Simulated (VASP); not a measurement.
# C7O in VASP: a series of runs

The runs below take C7O through single point, with PBE+D3(BJ).

All numbers are computed with VASP 6.6.1; they aren't measurements. Logs are shortened: lines on timing, memory, paths and dates and some standing lists are left out, and cuts for length are marked.

### 1 The cell of the first run

The cell holds a slab with vacuum, 8 atoms: a = 2.465 Å, b = 2.465 Å, c = 26.849 Å, α = 90.00°, β = 90.00°, γ = 120.00°.

### 2 Single point, PBE+D3(BJ)

The input, INCAR:

```
PREC = Accurate ; ENCUT = 1000
EDIFF = 1E-6 ; ISMEAR = 0
SIGMA = 0.05 ; LREAL = False
LASPH = True ; NELM = 120
ALGO = Normal ; ISIF = 2
LWAVE = False ; LCHARG = True
LDIPOL = True ; IDIPOL = 3
DIPOL = 0.5 0.5 0.511 ; GGA = PE
IVDW = 12 ; LELF = True
LVHAR = True ; LVACPOTAV = True
NBANDS = 27 ; GGA_COMPAT = False
NELMDL = -8
```

The input, KPOINTS:

```
Automatic mesh
0
Gamma
  12 12 1
```

The input, POSCAR:

```
C7O
1.0
    2.4650495083      0.0000000000      0.0000000000
   -1.2325247541      2.1347954958      0.0000000000
    0.0000000000      0.0000000000     26.8487123425
C O
7 1
Direct
    0.6666666667      0.3333333333      0.3165887396
    0.3333333333      0.6666666667      0.3166487054
    0.3302953765      0.6605907530      0.4421031276
   -0.0030312501     -0.0060625001      0.4421564991
    0.0033737264      0.0067474528      0.5679052753
    0.6700298418      0.3400596837      0.5679205664
    0.8601493904      0.7202987809      0.6947650225
    0.8602963673      0.7205927346      0.7370044312
```

Potentials or basis: VASP PAW PBE potentials, release 64 (C_h, O_h).

Command:

```
$ cat potpaw_PBE.64/C_h/POTCAR potpaw_PBE.64/O_h/POTCAR > POTCAR
$ mpirun -np 1 vasp_std > vasp.out
```

OUTCAR:

```text
PREC = Accurate
   ENCUT = 1000
   EDIFF = 1E-6
   ISMEAR = 0
   LREAL = False
   LASPH = True
   NELM = 120
   ISIF = 2
   GGA = PE
   IVDW = 12
   NELMDL = -8
 IVDW          = 12

 ion  position               nearest neighbor table
   1  0.667  0.333  0.317-   2 1.42   2 1.42   2 1.42
   2  0.333  0.667  0.317-   1 1.42   1 1.42   1 1.42
   3  0.330  0.661  0.442-   4 1.42   4 1.42   4 1.42
   4  0.997  0.994  0.442-   3 1.42   3 1.42   3 1.42
   5  0.003  0.007  0.568-   6 1.42   6 1.42   6 1.42
   6  0.670  0.340  0.568-   5 1.42   5 1.42   5 1.42
   7  0.860  0.720  0.695-   8 1.13
   8  0.860  0.721  0.737-   7 1.13

  LATTYP: Found a hexagonal cell.
 ALAT       =     2.4650495083
 C/A-ratio  =    10.8917537973

  Lattice vectors:

 A1 = (   2.4650495083,   0.0000000000,   0.0000000000)
 A2 = (  -1.2325247541,   2.1347954958,   0.0000000000)
 A3 = (   0.0000000000,   0.0000000000,  26.8487123425)

Analysis of symmetry for initial positions (statically):
=====================================================================
 Subroutine PRICEL returns:
 Original cell was already a primitive cell.

 Routine SETGRP: Setting up the symmetry group for a
 hexagonal supercell.

 Subroutine GETGRP returns: Found  2 space group operations
 (whereof  2 operations were pure point group operations)
 out of a pool of 24 trial point group operations.

The static configuration has the point symmetry C_1h.

Analysis of symmetry for dynamics (positions and initial velocities):
=====================================================================
 Subroutine PRICEL returns:
 Original cell was already a primitive cell.

 Routine SETGRP: Setting up the symmetry group for a
 hexagonal supercell.

 Subroutine GETGRP returns: Found  2 space group operations
 (whereof  2 operations were pure point group operations)
 out of a pool of 24 trial point group operations.

The dynamic configuration has the point symmetry C_1h.

 Subroutine INISYM returns: Found  2 space group operations
 (whereof  2 operations are pure point group operations),
 and found     1 'primitive' translations

----------------------------------------------------------------------------------------

                                     Primitive cell

  volume of cell :     141.2880

  direct lattice vectors                    reciprocal lattice vectors
     2.465049508  0.000000000  0.000000000     0.405671365  0.234214472  0.000000000
    -1.232524754  2.134795496  0.000000000     0.000000000  0.468428944  0.000000000
     0.000000000  0.000000000 26.848712343     0.000000000  0.000000000  0.037245734

  length of vectors
     2.465049508  2.465049508 26.848712343     0.468428944  0.468428944  0.037245734

  position of ions in fractional coordinates (direct lattice)
     0.666666667  0.333333333  0.316588740
     0.333333333  0.666666667  0.316648705
     0.330295376  0.660590753  0.442103128
     0.996968750  0.993937500  0.442156499
     0.003373726  0.006747453  0.567905275
     0.670029842  0.340059684  0.567920566
     0.860149390  0.720298781  0.694765023
     0.860296367  0.720592735  0.737004431

  ion indices of the primitive-cell ions
   primitive index   ion index
                 1           1
                 2           2
                 3           3
                 4           4
                 5           5
                 6           6
                 7           7
                 8           8

----------------------------------------------------------------------------------------

 KPOINTS: Automatic mesh

Automatic generation of k-mesh.
 Grid dimensions read from file:
 generate k-points for:   12   12    1

 Generating k-lattice:

  Cartesian coordinates                     Fractional coordinates (reciprocal lattice)
     0.033805947  0.019517873  0.000000000     0.083333333  0.000000000  0.000000000
     0.000000000  0.039035745  0.000000000     0.000000000  0.083333333  0.000000000
     0.000000000  0.000000000  0.037245734     0.000000000  0.000000000  1.000000000

  Length of vectors
     0.039035745  0.039035745  0.037245734

  Shift w.r.t. Gamma in fractional coordinates (k-lattice)
     0.000000000  0.000000000  0.000000000

 Subroutine IBZKPT returns following result:
 ===========================================

 Found     43 irreducible k-points:

 Following reciprocal coordinates:
            Coordinates               Weight
  0.000000  0.000000  0.000000      1.000000
  0.083333  0.000000  0.000000      4.000000
  0.000000  0.083333  0.000000      2.000000
  0.166667  0.000000  0.000000      4.000000
  0.000000  0.166667  0.000000      2.000000
  0.250000  0.000000  0.000000      4.000000
[... 16 lines left out ...]
 -0.083333  0.416667  0.000000      4.000000
 -0.416667  0.333333  0.000000      4.000000
 [... further k-points ...]
   k-points           NKPTS =     43   k-points in BZ     NKDIM =     43   number of bands    NBANDS=     27
   number of dos      NEDOS =    301   number of ions     NIONS =      8
   total plane-waves  NPLWV = 219520
   dimension x,y,z NGX =    28 NGY =   28 NGZ =  280
   dimension x,y,z NGXF=    56 NGYF=   56 NGZF=  560
   ions per type =               7   1
   NGX,Y,Z   is equivalent  to a cutoff of  18.88, 18.88, 17.34 a.u.
   NGXF,Y,Z  is equivalent  to a cutoff of  37.77, 37.77, 34.67 a.u.
 SYSTEM =  unknown system
   PREC   = accura    normal or accurate (medium, high low for compatibility)
   ISTART =      0    job   : 0-new  1-cont  2-samecut
   ICHARG =      2    charge: 1-file 2-atom 10-const
   ISPIN  =      1    spin polarized calculation?
   LNONCOLLINEAR =      F non collinear calculations
   LSORBIT =      F    spin-orbit coupling
   LASPH  =      T    aspherical Exc in radial PAW
   ENCUT  = 1000.0 eV  73.50 Ry    8.57 a.u.   6.36  6.36 69.23*2*pi/ulx,y,z
   NELM   =    120;   NELMIN=  2; NELMDL= -8     # of ELM steps
   EDIFF  = 0.1E-05   stopping-criterion for ELM
   LREAL  =      F    real-space projection
   EDIFFG = 0.1E-04   stopping-criterion for IOM
   NSW    =      0    number of steps for IOM
   IBRION =     -1    ionic relax: 0-MD 1-quasi-New 2-CG
   NFREE  =      0    steps in history (QN), initial steepest desc. (CG)
   ISIF   =      2    stress and relaxation
   ISYM   =      2    0-nonsym 1-usesym 2-fastsym
   POTIM  = 0.5000    time-step for ionic-motion
   TEBEG  =    0.0;   TEEND  =   0.0 temperature during run
   PSTRESS=    0.0 pullay stress
   NELECT =      34.0000    total number of electrons
   NUPDOWN=      -1.0000    fix difference up-down
   EMIN   =  10.00;   EMAX   =-10.00  energy-range for DOS
   EFERMI =   0.00;   METHOD = LEGACY
   ISMEAR =     0;   SIGMA  =   0.05  broadening in eV -4-tet -1-fermi 0-gaus
   EFERMI_NEDOS =   21; number of points for ismear=-14 and -15
   IALGO  =     38    algorithm
   IMIX   =      4    mixing-type and parameters
     AMIX     =   0.40;   BMIX     =  1.00
     AMIX_MAG =   1.60;   BMIX_MAG =  1.00
  volume/ion in A,a.u.               =      17.66       119.18
  Fermi-wavevector in a.u.,A,eV,Ry     =   1.018277  1.924265 14.107723  1.036888
  Thomas-Fermi vector in A             =   2.151726
   LORBIT       =      0    0 simple, 1 ext, 2 COOP (PROOUT), +10 PAW based schemes
   GGA     = PE    functional components
   LHFCALC =     F    Hartree Fock is set to
   AEXX    =    0.0000 exact exchange contribution
   IVDW    =    12    specifies the selected vdW correction
   LEPSILON=     F    determine dielectric tensor
   LRPA    =     F    only Hartree local field effects (RPA)
 non-spin polarized calculation
 Gauss-broadening in eV      SIGMA  =   0.05
  energy-cutoff  :     1000.00
  volume of cell :      141.29
 maximum number of plane-waves:     10213
 NGX is ok and might be reduce to    28

 dipolmoment           0.000000      0.000000     -0.018308 electrons x Angstroem

 number of electron      34.0000000 magnetization

 dipolmoment           0.000000      0.000000      0.044882 electrons x Angstroem

 Free energy of the ion-electron system (eV)
  ---------------------------------------------------
  ext. energy  EPLUGINS =         0.00000000
  ---------------------------------------------------
  free energy    TOTEN  =       -69.02195448 eV

  energy without entropy =      -69.02087937  energy(sigma->0) =      -69.02141692

 E-fermi :  -0.0071     XC(G=0):  -5.7142

 val. band max:       -0.0295249383   @ k =   0.3333   0.3333   0.0000
 cond. band min:       0.0018616330   @ k =   0.0000   0.5000   0.0000
 fundamental gap:      0.0313865713
 Fermi energy:        -0.0070744295

 k-point     1 :       0.0000    0.0000    0.0000
  band No.  band energies     occupation
      1     -25.0615      2.00000
      2     -19.5329      2.00000
      3     -19.3343      2.00000
      4     -19.0484      2.00000
      5     -10.5075      2.00000
      6      -8.0877      2.00000
[... 19 lines left out ...]
     26       8.3519      0.00000
     27       8.3541      0.00000

 k-point     2 :       0.0833    0.0000    0.0000
  band No.  band energies     occupation
      1     -24.9759      2.00000
      2     -19.3682      2.00000
      3     -19.1703      2.00000
      4     -18.8847      2.00000
      5     -10.3833      2.00000
      6      -7.8890      2.00000
[... 19 lines left out ...]
     26       8.4105      0.00000
     27       8.5581      0.00000

 k-point     3 :       0.0000    0.0833    0.0000
  band No.  band energies     occupation
      1     -24.9759      2.00000
      2     -19.3682      2.00000
      3     -19.1703      2.00000
      4     -18.8846      2.00000
      5     -10.3833      2.00000
      6      -7.8890      2.00000
[... 594 lines left out ...]
      1     -23.7939      2.00000
      2     -16.1533      2.00000
      3     -15.9678      2.00000
      4     -15.6869      2.00000
      5     -10.6209      2.00000
      6     -10.4504      2.00000
[... 19 lines left out ...]
     26       8.7563      0.00000
     27       9.4209      0.00000

 k-point    24 :      -0.4167    0.3333    0.0000
  band No.  band energies     occupation
      1     -23.7940      2.00000
      2     -16.1533      2.00000
      3     -15.9678      2.00000
      4     -15.6869      2.00000
      5     -10.6208      2.00000
      6     -10.4502      2.00000
[... 19 lines left out ...]
     26       8.7591      0.00000
     27       9.4224      0.00000

 [... further k-points ...]

------------------------ aborting loop because EDIFF is reached ----------------------------------------

 Edisp (eV)   -1.06672

 E8    (eV) :    -0.3063

  FORCE on cell =-STRESS in cart. coord.  units (eV):
  Direction    XX          YY          ZZ          XY          YZ          ZX
  --------------------------------------------------------------------------------------
  -------------------------------------------------------------------------------------
  Total       4.81604     4.82824    -0.00236     0.00000    -0.00920    -0.00000
  in kB      54.61294    54.75130    -0.02681     0.00000    -0.10437    -0.00000
  external pressure =       36.45 kB  Pullay stress =        0.00 kB

 VOLUME and BASIS-vectors are now :
 -----------------------------------------------------------------------------
  energy-cutoff  :     1000.00
  volume of cell :      141.29
      direct lattice vectors                 reciprocal lattice vectors
     2.465049508  0.000000000  0.000000000     0.405671365  0.234214472  0.000000000
    -1.232524754  2.134795496  0.000000000     0.000000000  0.468428944  0.000000000
     0.000000000  0.000000000 26.848712343     0.000000000  0.000000000  0.037245734

 POSITION                                       TOTAL-FORCE (eV/Angst)
 -----------------------------------------------------------------------------------
      1.23252      0.71160      8.50000         0.000000      0.001667      0.012342
     -0.00000      1.42320      8.50161        -0.000000     -0.001638     -0.012819
      0.00000      1.41023     11.86990         0.000000      0.001050      0.000833
      1.23252      2.12185     11.87133         0.000000      0.000349     -0.000931
      0.00000      0.01440     15.24753         0.000000      0.001414      0.000419
      1.23252      0.72596     15.24794        -0.000000     -0.001395      0.002255
      1.23252      1.53769     18.65355        -0.000000     -0.000771     -0.034937
      1.23252      1.53832     19.78762        -0.000000     -0.000676      0.032837
 -----------------------------------------------------------------------------------
    total drift:                                0.000001     -0.000192     -0.000721

  FREE ENERGIE OF THE ION-ELECTRON SYSTEM (eV)
  ---------------------------------------------------
  free  energy   TOTEN  =       -70.0886707626 eV

  energy  without entropy=      -70.0875956557  energy(sigma->0) =      -70.08813321

 vacuum level on the upper side and lower side of the slab         5.830         4.288
```

It took 15 min on 1 thread of Intel Xeon Platinum 8259CL at 2.50GHz (Skylake/Cascade Lake), shared host; peak memory 0.7 GiB.

What came out:

```yaml
Free_energy: -70.0887 eV
Largest_force: 0.035 eV/Å
Band_gap_on_the_k_mesh: zero (bands 17 and 18 overlap by 0.06 eV)
Dispersion_energy_per_atom: -0.133 eV
```

Forces on the atoms (eV/Å):
```
C    0.000  0.002  0.012
C    0.000 -0.002 -0.013
C    0.000  0.001  0.001
C    0.000  0.000 -0.001
C    0.000  0.001  0.000
C    0.000 -0.001  0.002
C    0.000 -0.001 -0.035
O    0.000 -0.001  0.033
```

Levels at points of the mesh, in eV from the Fermi level:
```csv
k point,band 15,band 16,band 17,band 18,band 19,band 20
"(0.00, 0.00, 0.00)",-2.85,-2.59,-2.59,3.62,4.93,5.42
"(0.50, 0.00, 0.00)",-2.47,-2.16,-1.74,-0.03,1.62,1.97
"(0.00, 0.50, 0.00)",-2.48,-2.16,-1.83,0.01,1.61,1.99
```

### 3 Single point, PBE+D3(BJ)

The input, INCAR:

```
SYSTEM = C7O
ALGO = Normal
DIPOL = 0.5 0.5 0.511
EDIFF = 1E-6
ENCUT = 1000
GGA = PE
GGA_COMPAT = .False.
IDIPOL = 3
ISIF = 2
ISMEAR = 0
IVDW = 12
LASPH = .True.
LCHARG = .False.
LDIPOL = .True.
LREAL = .False.
LWAVE = .False.
NBANDS = 27
NELM = 120
NELMDL = -8
PREC = Accurate
SIGMA = 0.05
```

The input, KPOINTS:

```
k-points
0
Gamma
  12 12 1
  0 0 0
```

POSCAR is that of step 2.

Potentials or basis: VASP PAW PBE potentials, release 64 (C_h, O_h).

Command:

```
$ cat potpaw_PBE.64/C_h/POTCAR potpaw_PBE.64/O_h/POTCAR > POTCAR
$ mpirun -np 1 vasp_std > vasp.out
```

OUTCAR:

```text
SYSTEM = C7O
   EDIFF = 1E-6
   ENCUT = 1000
   GGA = PE
   ISIF = 2
   ISMEAR = 0
   IVDW = 12
   LASPH = .True.
   LREAL = .False.
   NELM = 120
   NELMDL = -8
   PREC = Accurate
 IVDW          = 12

 ion  position               nearest neighbor table
   1  0.667  0.333  0.317-   2 1.42   2 1.42   2 1.42
   2  0.333  0.667  0.317-   1 1.42   1 1.42   1 1.42
   3  0.330  0.661  0.442-   4 1.42   4 1.42   4 1.42
   4  0.997  0.994  0.442-   3 1.42   3 1.42   3 1.42
   5  0.003  0.007  0.568-   6 1.42   6 1.42   6 1.42
   6  0.670  0.340  0.568-   5 1.42   5 1.42   5 1.42
[... 945 lines left out ...]
  Total       4.81604     4.82824    -0.00236     0.00000    -0.00920    -0.00000
  in kB      54.61294    54.75130    -0.02681     0.00000    -0.10437    -0.00000
  external pressure =       36.45 kB  Pullay stress =        0.00 kB

 VOLUME and BASIS-vectors are now :
 -----------------------------------------------------------------------------
  energy-cutoff  :     1000.00
  volume of cell :      141.29
      direct lattice vectors                 reciprocal lattice vectors
     2.465049508  0.000000000  0.000000000     0.405671365  0.234214472  0.000000000
    -1.232524754  2.134795496  0.000000000     0.000000000  0.468428944  0.000000000
     0.000000000  0.000000000 26.848712343     0.000000000  0.000000000  0.037245734

 POSITION                                       TOTAL-FORCE (eV/Angst)
 -----------------------------------------------------------------------------------
      1.23252      0.71160      8.50000         0.000000      0.001667      0.012342
     -0.00000      1.42320      8.50161        -0.000000     -0.001638     -0.012819
      0.00000      1.41023     11.86990         0.000000      0.001050      0.000833
      1.23252      2.12185     11.87133         0.000000      0.000349     -0.000931
      0.00000      0.01440     15.24753         0.000000      0.001414      0.000419
      1.23252      0.72596     15.24794        -0.000000     -0.001395      0.002255
      1.23252      1.53769     18.65355        -0.000000     -0.000771     -0.034937
      1.23252      1.53832     19.78762        -0.000000     -0.000676      0.032837
 -----------------------------------------------------------------------------------
    total drift:                                0.000001     -0.000192     -0.000721

  FREE ENERGIE OF THE ION-ELECTRON SYSTEM (eV)
  ---------------------------------------------------
  free  energy   TOTEN  =       -70.0886707626 eV

  energy  without entropy=      -70.0875956558  energy(sigma->0) =      -70.08813321

 vacuum level on the upper side and lower side of the slab         5.712         4.255
```

OSZICAR:

```text
N       E                     dE             d eps       ncg     rms          rms(c)
DAV:   1     0.320242329743E+03    0.32024E+03   -0.21630E+04  2322   0.180E+03
DAV:   2    -0.216760878174E+02   -0.34192E+03   -0.31941E+03  3458   0.300E+02
DAV:   3    -0.718077963823E+02   -0.50132E+02   -0.49514E+02  2733   0.123E+02
[... 21 lines left out ...]
DAV:  25    -0.690219428928E+02   -0.25665E-04   -0.26829E-06  2363   0.692E-03    0.808E-04
DAV:  26    -0.690219473228E+02   -0.44300E-05   -0.37931E-07  2101   0.285E-03    0.592E-04
DAV:  27    -0.690219519159E+02   -0.45931E-05   -0.11228E-07  1890   0.259E-03    0.125E-03
DAV:  28    -0.690219537839E+02   -0.18680E-05   -0.70579E-08  2003   0.246E-03    0.532E-04
DAV:  29    -0.690219544783E+02   -0.69434E-06   -0.42323E-08  1981   0.864E-04
   1 F= -.70088671E+02 E0= -.70088133E+02  d E =-.107511E-02
```

stdout:

```text
POSCAR found type information on POSCAR C O
 POSCAR found :  2 types and       8 ions
 scaLAPACK will be used
 LDA part: xc-table for (Slater+PW92), standard interpolation
 POSCAR, INCAR and KPOINTS ok, starting setup
 FFT: planning ... GRIDC
 FFT: planning ... GRID_SOFT
 FFT: planning ... GRID
 WAVECAR not read
 entering main loop
```

It took 19 min on 1 thread of AMD EPYC 7R43 (Zen 3), shared host; peak memory 0.67 GiB.

What came out:

- Free energy: -70.0887 eV
- Largest force: 0.035 eV/Å
- Band gap on the k mesh: zero (bands 17 and 18 overlap by 0.06 eV)
- Dispersion energy per atom: -0.133 eV

Forces on the atoms (eV/Å):
```
C    0.000  0.002  0.012
C    0.000 -0.002 -0.013
C    0.000  0.001  0.001
C    0.000  0.000 -0.001
C    0.000  0.001  0.000
C    0.000 -0.001  0.002
C    0.000 -0.001 -0.035
O    0.000 -0.001  0.033
```

Levels at points of the mesh, in eV from the Fermi level:
```tsv
k point	band 15	band 16	band 17	band 18	band 19	band 20
(0.00, 0.00, 0.00)	-2.85	-2.59	-2.59	3.62	4.93	5.42
(0.50, 0.00, 0.00)	-2.47	-2.16	-1.74	-0.03	1.62	1.97
(0.00, 0.50, 0.00)	-2.48	-2.16	-1.83	0.01	1.61	1.99
```

The gap in the log of VASP goes by the Fermi energy; the results here count the filled bands.